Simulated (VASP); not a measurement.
# Sb (R-3m) in VASP: settings compared

The runs below take Sb through single point, with PBE, r2SCAN.

Everything below comes from runs of VASP 6.6.1. Logs are shortened: lines on timing, memory, paths and dates and some standing lists are left out, and cuts for length are marked.

## (1) The cell of the first run

The structure is trigonal, space group R-3m (No. 166). The conventional cell has a = 4.373 Å, b = 4.373 Å, c = 11.614 Å, α = 90.00°, β = 90.00°, γ = 120.00°. Within 3.9 Å of Sb (site symmetry 3m) lie 6 Sb at 2.94 to 3.46 Å.

## (2) Single point, PBE

INCAR reads:

```
SYSTEM = Sb
PREC = Accurate
ENCUT = 520
EDIFF = 1E-6
ISMEAR = 0
SIGMA = 0.05
LREAL = .False.
LASPH = .True.
NELM = 60
ALGO = Normal
ISIF = 2
LWAVE = .False.
LCHARG = .False.
GGA = PE
NBANDS = 12
```

KPOINTS reads:

```
regular mesh
0
Gamma
  6 6 6
  0 0 0
```

POSCAR reads:

```
Sb
1.0
    2.1865270037      1.2623919542      3.8714342779
   -2.1865270037      1.2623919542      3.8714342779
    0.0000000000     -2.5247839083      3.8714342779
Sb
2
Direct
    0.2312642614      0.2312642614      0.2312642614
    0.7687357386      0.7687357386      0.7687357386
```

Potentials or basis: VASP PAW PBE potentials, release 64 (Sb).

Run with:

```
$ cat potpaw_PBE.64/Sb/POTCAR > POTCAR
$ mpirun -np 1 vasp_std > vasp.out
```

OUTCAR:

```text
SYSTEM = Sb
   PREC = Accurate
   ENCUT = 520
   EDIFF = 1E-6
   ISMEAR = 0
   LREAL = .False.
   LASPH = .True.
   NELM = 60
   ISIF = 2
   GGA = PE

 ion  position               nearest neighbor table
   1  0.231  0.231  0.231-   2 2.94   2 2.94   2 2.94   2 3.46   2 3.46   2 3.46
   2  0.769  0.769  0.769-   1 2.94   1 2.94   1 2.94   1 3.46   1 3.46   1 3.46

  LATTYP: Found a trigonal (rhomboedric) cell.
 ALAT       =     4.6219624784
 COS(alpha) =     0.5524033214

  Lattice vectors:

 A1 = (   2.1865270037,   1.2623919542,   3.8714342779)
 A2 = (  -2.1865270037,   1.2623919542,   3.8714342779)
 A3 = (   0.0000000000,  -2.5247839083,   3.8714342779)

Analysis of symmetry for initial positions (statically):
=====================================================================
 Subroutine PRICEL returns:
 Original cell was already a primitive cell.

 Routine SETGRP: Setting up the symmetry group for a
 trigonal (rhombohedral) supercell.

 Subroutine GETGRP returns: Found 12 space group operations
 (whereof 12 operations were pure point group operations)
 out of a pool of 12 trial point group operations.

The static configuration has the point symmetry D_3d.

Analysis of symmetry for dynamics (positions and initial velocities):
=====================================================================
 Subroutine PRICEL returns:
 Original cell was already a primitive cell.

 Routine SETGRP: Setting up the symmetry group for a
 trigonal (rhombohedral) supercell.

 Subroutine GETGRP returns: Found 12 space group operations
 (whereof 12 operations were pure point group operations)
 out of a pool of 12 trial point group operations.

The dynamic configuration has the point symmetry D_3d.

 Subroutine INISYM returns: Found 12 space group operations
 (whereof 12 operations are pure point group operations),
 and found     1 'primitive' translations

----------------------------------------------------------------------------------------

                                     Primitive cell

  volume of cell :      64.1169

  direct lattice vectors                    reciprocal lattice vectors
     2.186527004  1.262391954  3.871434278     0.228673142  0.132024500  0.086100734
    -2.186527004  1.262391954  3.871434278    -0.228673142  0.132024500  0.086100734
     0.000000000 -2.524783908  3.871434278     0.000000000 -0.264049000  0.086100734

  length of vectors
     4.621962478  4.621962478  4.621962478     0.277732265  0.277732265  0.277732265

  position of ions in fractional coordinates (direct lattice)
[... 91 lines left out ...]
   NUPDOWN=      -1.0000    fix difference up-down
   EMIN   =  10.00;   EMAX   =-10.00  energy-range for DOS
   EFERMI =   0.00;   METHOD = LEGACY
   ISMEAR =     0;   SIGMA  =   0.05  broadening in eV -4-tet -1-fermi 0-gaus
   EFERMI_NEDOS =   21; number of points for ismear=-14 and -15
   IALGO  =     38    algorithm
   IMIX   =      4    mixing-type and parameters
     AMIX     =   0.40;   BMIX     =  1.00
     AMIX_MAG =   1.60;   BMIX_MAG =  1.00
  volume/ion in A,a.u.               =      32.06       216.34
  Fermi-wavevector in a.u.,A,eV,Ry     =   0.881219  1.665263 10.565574  0.776548
  Thomas-Fermi vector in A             =   2.001686
   LORBIT       =      0    0 simple, 1 ext, 2 COOP (PROOUT), +10 PAW based schemes
   GGA     = PE    functional components
   LHFCALC =     F    Hartree Fock is set to
   AEXX    =    0.0000 exact exchange contribution
   IVDW    =     0    specifies the selected vdW correction
   LEPSILON=     F    determine dielectric tensor
   LRPA    =     F    only Hartree local field effects (RPA)
 non-spin polarized calculation
 Gauss-broadening in eV      SIGMA  =   0.05
  energy-cutoff  :      520.00
  volume of cell :       64.12
 maximum number of plane-waves:      1742
 NGX is ok and might be reduce to    36

 number of electron      10.0000000 magnetization

 Free energy of the ion-electron system (eV)
  ---------------------------------------------------
  ext. energy  EPLUGINS =         0.00000000
  ---------------------------------------------------
  free energy    TOTEN  =        -8.29694649 eV

  energy without entropy =       -8.29616290  energy(sigma->0) =       -8.29655470

 E-fermi :   6.5260     XC(G=0):  -9.2666

 val. band max:        6.5259769157   @ k =   0.3333   0.1667   0.1667
 cond. band min:       6.8516189115   @ k =   0.5000   0.0000   0.0000
 fundamental gap:      0.3256419958
 Fermi energy:         6.5259769180

 k-point     1 :       0.0000    0.0000    0.0000
  band No.  band energies     occupation
      1      -5.7606      2.00000
      2       1.4808      2.00000
      3       4.6292      2.00000
      4       4.8694      2.00000
      5       4.8694      2.00000
      6       8.3993      0.00000
      7       9.1075      0.00000
      8       9.1075      0.00000
      9      11.8080      0.00000
     10      11.8080      0.00000
     11      11.9841      0.00000
     12      13.2662      0.00000
[... 331 lines left out ...]
 k-point    24 :      -0.3333    0.5000    0.1667
  band No.  band energies     occupation
      1      -3.3494      2.00000
      2      -2.0036      2.00000
      3       1.6399      2.00000
      4       2.4624      2.00000
      5       4.8084      2.00000
      6       8.4132      0.00000
      7       9.8740      0.00000
      8      12.0030      0.00000
      9      12.1537      0.00000
     10      13.4968      0.00000
     11      16.0485      0.00000
     12      16.8826      0.00000

 [... further k-points ...]

------------------------ aborting loop because EDIFF is reached ----------------------------------------

  FORCE on cell =-STRESS in cart. coord.  units (eV):
  Direction    XX          YY          ZZ          XY          YZ          ZX
  --------------------------------------------------------------------------------------
  -------------------------------------------------------------------------------------
  Total        0.0900451      0.0900451      0.0839199      0.0000000      0.0000000      0.0000000
  in kB        2.2500827      2.2500827      2.0970227      0.0000000      0.0000000      0.0000000
  external PRESSURE =       2.1990627 kB  Pullay stress =       0.0000000 kB

 VOLUME and BASIS-vectors are now :
 -----------------------------------------------------------------------------
  energy-cutoff  :      520.00
  volume of cell :       64.12
      direct lattice vectors                 reciprocal lattice vectors
     2.186527004  1.262391954  3.871434278     0.228673142  0.132024500  0.086100734
    -2.186527004  1.262391954  3.871434278    -0.228673142  0.132024500  0.086100734
     0.000000000 -2.524783908  3.871434278     0.000000000 -0.264049000  0.086100734

 POSITION                                       TOTAL-FORCE (eV/Angst)
 -----------------------------------------------------------------------------------
      0.00000      0.00000      2.68597         0.000000      0.000000      0.060808
      0.00000      0.00000      8.92833         0.000000     -0.000000     -0.060808
 -----------------------------------------------------------------------------------
    total drift:                               -0.000000     -0.000000     -0.000000

  FREE ENERGIE OF THE ION-ELECTRON SYSTEM (eV)
  ---------------------------------------------------
  free  energy   TOTEN  =        -8.2969464940 eV

  energy  without entropy=       -8.2961628971  energy(sigma->0) =       -8.29655470
```

It took 25 s on 1 thread of AMD EPYC 7R13 (Zen 3), shared host; peak memory 0.18 GiB.

Results:

```
Free energy            : -8.2969 eV
Pressure               : 0.2 GPa
Largest force          : 0.061 eV/Å
Band gap on the k mesh : zero (bands 5 and 6 overlap by 0.19 eV)
```

Forces on the atoms (eV/Å):
```
Sb   0.000  0.000  0.061
Sb   0.000  0.000 -0.061
```

Caveat: spin-orbit coupling is left out, which moves the levels of the heavy elements.

## (3) Single point, r2SCAN

This run uses another cell than the first one, of 31.60 Å³/atom.

POSCAR reads:

```
Sb
1.0
    2.1691505937      1.2523596792      3.8780508752
   -2.1691505937      1.2523596792      3.8780508752
    0.0000000000     -2.5047193583      3.8780508752
Sb
2
Direct
    0.2313366640      0.2313366640      0.2313366640
    0.7686633360      0.7686633360      0.7686633360
```

INCAR.step1 reads:

```
SYSTEM = Sb
PREC     = Accurate       ! precision mode
ENCUT    = 520            ! plane-wave cutoff, eV
ISMEAR   = 0              ! smearing method
SIGMA    = 0.05           ! smearing width, eV
LREAL    = .FALSE.        ! projectors in reciprocal space
LASPH    = .TRUE.         ! aspherical terms in the spheres
NELM     = 80             ! most SCF steps
NBANDS   = 12             ! bands
GGA      = PE             ! functional
ALGO     = Normal         ! electronic algorithm
EDIFF    = 1E-4           ! SCF threshold, eV
LWAVE    = .TRUE.         ! write WAVECAR
LCHARG   = .FALSE.        ! write CHGCAR
```

INCAR.step2 reads:

```
SYSTEM = Sb
PREC     = Accurate       ! precision mode
ENCUT    = 520            ! plane-wave cutoff, eV
EDIFF    = 1E-6           ! SCF threshold, eV
ISMEAR   = 0              ! smearing method
SIGMA    = 0.05           ! smearing width, eV
LREAL    = .FALSE.        ! projectors in reciprocal space
LASPH    = .TRUE.         ! aspherical terms in the spheres
NELM     = 80             ! most SCF steps
ALGO     = Normal         ! electronic algorithm
ISIF     = 2              ! what is computed and relaxed
LWAVE    = .FALSE.        ! write WAVECAR
LCHARG   = .FALSE.        ! write CHGCAR
METAGGA  = R2SCAN         ! meta-GGA
LMIXTAU  = .TRUE.       
NBANDS   = 12             ! bands
ISTART   = 1
```

KPOINTS reads:

```
regular mesh
0
G
  12 12 12
  0 0 0
```

Potentials or basis: VASP PAW PBE potentials, release 64 (Sb).

Run with:

```
$ cat potpaw_PBE.64/Sb/POTCAR > POTCAR
$ cp INCAR.step1 INCAR
$ mpirun -np 1 vasp_std > vasp.out
$ cp INCAR.step2 INCAR
$ mpirun -np 1 vasp_std > vasp.out
```

Run time: 11 min. Hardware: 1 thread of AMD EPYC 7R13 (Zen 3), shared host; peak memory 0.26 GiB.

The run converged. Its results:

- Free energy: -51.3930 eV
- Pressure: 0.1 GPa
- Largest force: 0.050 eV/Å
- Band gap on the k mesh: zero (bands 5 and 6 overlap by 0.14 eV)

Forces on the atoms (eV/Å):
```
Sb   0.000  0.000  0.050
Sb   0.000  0.000 -0.050
```

Stress tensor (GPa, compression positive):
```
0.16 0.00 0.00
0.00 0.16 0.00
0.00 0.00 0.00
```

Levels at points of the mesh, in eV from the Fermi level:
| k point | band 1 | band 2 | band 3 | band 4 | band 5 | band 6 | band 7 | band 8 | band 9 | band 10 |
| --- | --- | --- | --- | --- | --- | --- | --- | --- | --- | --- |
| (0.00, 0.00, 0.00) | -13.10 | -5.11 | -2.29 | -1.95 | -1.95 | 1.86 | 2.59 | 2.59 | 5.55 | 5.55 |
| (0.50, 0.00, 0.00) | -10.76 | -9.88 | -2.27 | -2.19 | -0.38 | -0.14 | 0.29 | 0.72 | 7.78 | 8.15 |
| (0.50, 0.50, 0.00) | -10.76 | -8.41 | -5.41 | -3.85 | -3.76 | 1.68 | 4.85 | 5.73 | 6.82 | 8.89 |
| (0.50, 0.50, 0.50) | -11.76 | -9.09 | -1.50 | -1.50 | -0.42 | 0.27 | 0.27 | 1.33 | 7.15 | 8.78 |

Caveat: the PAW data sets were made with another functional, which shifts forces and pressure a little; spin-orbit coupling is left out, which moves the levels of the heavy elements.

[end of part 1 of 2]

The gap in the log of VASP goes by the Fermi energy; the results here count the filled bands.